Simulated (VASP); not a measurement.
# TaS2 in VASP: single point with PBE+D3(BJ)

Aim: the single point of TaS2 with PBE+D3(BJ).

Program: VASP 6.6.1. These are calculated values, not measurements. Logs are shortened: lines on timing, memory, paths and dates and some standing lists are left out, and cuts for length are marked.

## Step 1: The cell of the first run

The cell holds a slab with vacuum, 3 atoms: a = 3.302 Å, b = 3.302 Å, c = 25.920 Å, α = 90.00°, β = 90.00°, γ = 120.00°.

## Step 2: Single point, PBE+D3(BJ)

Input file INCAR:

```
SYSTEM = TaS2
  ALGO = Normal
  DIPOL = 0.5 0.5 0.359
  EDIFF = 1E-6
  ENCUT = 400
  GGA = PE
  GGA_COMPAT = .False.
  IDIPOL = 3
  ISIF = 2
  ISMEAR = 0
  IVDW = 12
  LASPH = .True.
  LCHARG = .False.
  LDIPOL = .True.
  LREAL = .False.
  LWAVE = .False.
  NBANDS = 18
  NELM = 120
  NELMDL = -8
  PREC = Accurate
  SIGMA = 0.04
```

Input file KPOINTS:

```
k-points
0
Gamma
  12 12 1
  0 0 0
```

Input file POSCAR:

```
TaS2
1.0
    3.3015180398      0.0000000000      0.0000000000
   -1.6507590199      2.8591984935      0.0000000000
    0.0000000000      0.0000000000     25.9200000000
S Ta
2 1
Direct
    0.6666666667      0.3333333333      0.2987722648
    0.6666666667      0.3333333333      0.4198479687
    0.3333333333      0.6666666667      0.3593699667
```

Potentials or basis: VASP PAW PBE potentials, release 64 (S, Ta_pv).

Launch:

```console
$ cat potpaw_PBE.64/S/POTCAR potpaw_PBE.64/Ta_pv/POTCAR > POTCAR
$ mpirun -np 1 vasp_std > vasp.out
```

OUTCAR:

```text
SYSTEM = TaS2
   EDIFF = 1E-6
   ENCUT = 400
   GGA = PE
   ISIF = 2
   ISMEAR = 0
   IVDW = 12
   LASPH = .True.
   LREAL = .False.
   NELM = 120
   NELMDL = -8
   PREC = Accurate
 IVDW          = 12

 ion  position               nearest neighbor table
   1  0.667  0.333  0.299-   3 2.47   3 2.47   3 2.47
   2  0.667  0.333  0.420-   3 2.47   3 2.47   3 2.47
   3  0.333  0.667  0.359-   2 2.47   2 2.47   2 2.47   1 2.47   1 2.47   1 2.47

  LATTYP: Found a hexagonal cell.
 ALAT       =     3.3015180398
 C/A-ratio  =     7.8509339303

  Lattice vectors:

 A1 = (   3.3015180398,   0.0000000000,   0.0000000000)
 A2 = (  -1.6507590199,   2.8591984935,   0.0000000000)
 A3 = (   0.0000000000,   0.0000000000,  25.9200000000)

Analysis of symmetry for initial positions (statically):
=====================================================================
 Subroutine PRICEL returns:
 Original cell was already a primitive cell.

 Routine SETGRP: Setting up the symmetry group for a
 hexagonal supercell.

 Subroutine GETGRP returns: Found  6 space group operations
 (whereof  6 operations were pure point group operations)
 out of a pool of 24 trial point group operations.

The static configuration has the point symmetry C_3v.

Analysis of symmetry for dynamics (positions and initial velocities):
=====================================================================
 Subroutine PRICEL returns:
 Original cell was already a primitive cell.

 Routine SETGRP: Setting up the symmetry group for a
 hexagonal supercell.

 Subroutine GETGRP returns: Found  6 space group operations
 (whereof  6 operations were pure point group operations)
 out of a pool of 24 trial point group operations.

The dynamic configuration has the point symmetry C_3v.

 Subroutine INISYM returns: Found  6 space group operations
 (whereof  6 operations are pure point group operations),
 and found     1 'primitive' translations

----------------------------------------------------------------------------------------

                                     Primitive cell

  volume of cell :     244.6769

  direct lattice vectors                    reciprocal lattice vectors
     3.301518040  0.000000000  0.000000000     0.302890970  0.174874183  0.000000000
    -1.650759020  2.859198494  0.000000000     0.000000000  0.349748366  0.000000000
     0.000000000  0.000000000 25.920000000     0.000000000  0.000000000  0.038580247

  length of vectors
     3.301518040  3.301518040 25.920000000     0.349748366  0.349748366  0.038580247

  position of ions in fractional coordinates (direct lattice)
[... 83 lines left out ...]
   POTIM  = 0.5000    time-step for ionic-motion
   TEBEG  =    0.0;   TEEND  =   0.0 temperature during run
   PSTRESS=    0.0 pullay stress
   NELECT =      23.0000    total number of electrons
   NUPDOWN=      -1.0000    fix difference up-down
   EMIN   =  10.00;   EMAX   =-10.00  energy-range for DOS
   EFERMI =   0.00;   METHOD = LEGACY
   ISMEAR =     0;   SIGMA  =   0.04  broadening in eV -4-tet -1-fermi 0-gaus
   EFERMI_NEDOS =   21; number of points for ismear=-14 and -15
   IALGO  =     38    algorithm
   IMIX   =      4    mixing-type and parameters
     AMIX     =   0.40;   BMIX     =  1.00
     AMIX_MAG =   1.60;   BMIX_MAG =  1.00
  volume/ion in A,a.u.               =      81.56       550.39
  Fermi-wavevector in a.u.,A,eV,Ry     =   0.744366  1.406648  7.538723  0.554081
  Thomas-Fermi vector in A             =   1.839700
   LORBIT       =      0    0 simple, 1 ext, 2 COOP (PROOUT), +10 PAW based schemes
   GGA     = PE    functional components
   LHFCALC =     F    Hartree Fock is set to
   AEXX    =    0.0000 exact exchange contribution
   IVDW    =    12    specifies the selected vdW correction
   LEPSILON=     F    determine dielectric tensor
   LRPA    =     F    only Hartree local field effects (RPA)
 non-spin polarized calculation
 Gauss-broadening in eV      SIGMA  =   0.04
  energy-cutoff  :      400.00
  volume of cell :      244.68
 maximum number of plane-waves:      4525
 NGX is ok and might be reduce to    24
   NGX = 11   NGY = 11   NGZ = 85

 number of electron      22.9999994 magnetization

 dipolmoment           0.000000      0.000000     -0.000376 electrons x Angstroem

 Free energy of the ion-electron system (eV)
  ---------------------------------------------------
  ext. energy  EPLUGINS =         0.00000000
  ---------------------------------------------------
  free energy    TOTEN  =       -23.20323119 eV

  energy without entropy =      -23.20195553  energy(sigma->0) =      -23.20259336

 E-fermi :  -3.3848     XC(G=0):  -2.8712

 val. band max:       -3.3848815222   @ k =   0.2500  -0.0000   0.0000
 cond. band min:      -3.3229672135   @ k =   0.3333   0.1667   0.0000
 fundamental gap:      0.0619143087
 Fermi energy:        -3.3847820882

 k-point     1 :       0.0000    0.0000    0.0000
  band No.  band energies     occupation
      1     -37.8663      2.00000
      2     -37.7395      2.00000
      3     -37.7395      2.00000
      4     -17.4640      2.00000
      5     -15.8989      2.00000
      6      -9.0395      2.00000
[... 376 lines left out ...]
      5     -15.2447      2.00000
      6      -8.3934      2.00000
[... 10 lines left out ...]
     17       3.6964      0.00000
     18       3.9560      0.00000

------------------------ aborting loop because EDIFF is reached ----------------------------------------

 vacuum level on the upper side and lower side of the slab       (xc-potential included)        -0.012        -0.005

 Edisp (eV)   -0.87093

 E8    (eV) :    -0.3972

  FORCE on cell =-STRESS in cart. coord.  units (eV):
  Direction    XX          YY          ZZ          XY          YZ          ZX
  --------------------------------------------------------------------------------------
  -------------------------------------------------------------------------------------
  Total       0.29032     0.29032     0.09614     0.00000     0.00000     0.00000
  in kB       1.90104     1.90104     0.62954     0.00000     0.00000     0.00000
  external pressure =        1.48 kB  Pullay stress =        0.00 kB

 VOLUME and BASIS-vectors are now :
 -----------------------------------------------------------------------------
  energy-cutoff  :      400.00
  volume of cell :      244.68
      direct lattice vectors                 reciprocal lattice vectors
     3.301518040  0.000000000  0.000000000     0.302890970  0.174874183  0.000000000
    -1.650759020  2.859198494  0.000000000     0.000000000  0.349748366  0.000000000
     0.000000000  0.000000000 25.920000000     0.000000000  0.000000000  0.038580247

 POSITION                                       TOTAL-FORCE (eV/Angst)
 -----------------------------------------------------------------------------------
      1.65076      0.95307      7.74418        -0.000000      0.000000     -0.020784
      1.65076      0.95307     10.88246        -0.000000      0.000000      0.057981
     -0.00000      1.90613      9.31487         0.000000     -0.000000     -0.037198
 -----------------------------------------------------------------------------------
    total drift:                               -0.000000      0.000000      0.000144

  FREE ENERGIE OF THE ION-ELECTRON SYSTEM (eV)
  ---------------------------------------------------
  free  energy   TOTEN  =       -24.0741592587 eV

  energy  without entropy=      -24.0728836021  energy(sigma->0) =      -24.07352143

 vacuum level on the upper side and lower side of the slab         2.491         2.498
```

OSZICAR:

```text
N       E                     dE             d eps       ncg     rms          rms(c)
DAV:   1     0.123691325175E+03    0.12369E+03   -0.92162E+03   852   0.756E+02
DAV:   2    -0.108353312983E+02   -0.13453E+03   -0.13200E+03   882   0.182E+02
DAV:   3    -0.245421727558E+02   -0.13707E+02   -0.13637E+02  1012   0.582E+01
DAV:   4    -0.247526108656E+02   -0.21044E+00   -0.20976E+00   994   0.853E+00
[... 17 lines left out ...]
DAV:  22    -0.232032109779E+02   -0.22509E-04   -0.65454E-07   740   0.363E-03    0.414E-03
DAV:  23    -0.232032225925E+02   -0.11615E-04   -0.32240E-07   742   0.231E-03    0.139E-03
DAV:  24    -0.232032275949E+02   -0.50024E-05   -0.11885E-07   682   0.147E-03    0.149E-03
DAV:  25    -0.232032305814E+02   -0.29866E-05   -0.74752E-08   698   0.869E-04    0.898E-04
DAV:  26    -0.232032311877E+02   -0.60628E-06   -0.92828E-09   472   0.402E-04
   1 F= -.24074159E+02 E0= -.24073521E+02  d E =-.127566E-02
```

It took 66 s on 1 thread of Intel Xeon Platinum 8559C (Emerald Rapids), shared host; peak memory 0.32 GiB.

What came out:

```
Free energy                : -24.0742 eV
Largest force              : 0.058 eV/Å
Band gap on the k mesh     : zero (an odd number of electrons rules out a gap without spin polarisation)
Dispersion energy per atom : -0.290 eV
```

Forces in eV/Å, atoms in the order of the input:
```
S    0.000  0.000 -0.021
S    0.000  0.000  0.058
Ta   0.000  0.000 -0.037
```

Levels at points of the mesh, in eV from the Fermi level:
```tsv
k point	band 7	band 8	band 9	band 10	band 11	band 12	band 13	band 14	band 15	band 16
(0.00, 0.00, 0.00)	-2.37	-2.37	-1.61	-1.22	-1.22	0.96	3.35	3.35	3.41	3.41
(0.50, 0.00, 0.00)	-4.44	-3.83	-2.88	-1.61	-1.17	-0.28	3.77	4.14	4.52	5.34
```

Caveat: spin-orbit coupling is left out, which moves the levels of the heavy elements.

The gap in the log of VASP goes by the Fermi energy; the results here count the filled bands.